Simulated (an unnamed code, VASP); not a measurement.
**WO in VASP and in the unnamed code**

```
W O
1.0
     3.05169    0.00000    0.00000
     0.00000    3.05169    0.00000
     0.00000    0.00000    3.05169
W O
1 1
Direct
  0.00000 0.00000 0.00000
  0.50000 0.50000 0.50000
```

Alike in both runs: functional r2SCAN; k mesh 14 × 14 × 14; occupations gaussian, width 0.1 eV; collinear spin; Hubbard terms W d U = 6.2 eV.

The unnamed code relaxed the structure, and its values are those at the end. VASP's run is a single point on that final structure, the one shown.

|  | VASP | unnamed code |
| --- | --- | --- |
| version | VASP 6.6.1 | unnamed code |
| potentials or method | VASP PAW PBE potentials, release 64 (W_sv, O) | scalar-relativistic, plane waves, PAW |
| plane-wave cutoff (eV) | 520 | 500 |
| valence electrons in the cell | 20 | 20 |

The unnamed code gave:

```
gap on the k mesh at the Fermi level (eV)                     : none
pressure (GPa)                                                : 0.0
net moment per atom (μB)                                      : 2.00
size of the moment on the site where the two differ most (μB) : 3.05
```

Task: Which values does VASP return?

Result: gap on the k mesh at the Fermi level (eV): none; pressure (GPa): -23.7; net moment per atom (μB): 0.13; size of the moment on the site where the two differ most (μB): 0.30.

The net moments are unlike, so the other rows may belong to different states. VASP's potentials were made for PBE, not for r2SCAN. Site moments also hang on the region over which each program counts them. The programs project onto different local orbitals, so the same U acts differently, and such runs can settle in different states. A gap of «none» marks a metal or a gap that the smearing closes. The unnamed code's warnings: filled band counts differ across k points.

Spin-orbit coupling is off throughout.

Cost of the runs:

|  | VASP | unnamed code |
| --- | --- | --- |
| wall time | not given | 93 s |
| run on | 1 core | 1 thread |
| processor | Intel Xeon Platinum 8259CL (Skylake/Cascade Lake) | virtual AMD Turin (Zen 5) |
| launch command | `mpirun -np 1 vasp_std > vasp.out` | `dft run input.yaml --threads 1 --pin off --max-ram 2560MiB --backend cpu --events-out ev --progress --plain --runs-dir out` |

Each time is that of a single run on a host shared with other jobs, which can slow it. The unnamed code's time covers its whole relaxation, of 7 steps. The unnamed code was a development build. These times show the scale of the cost.
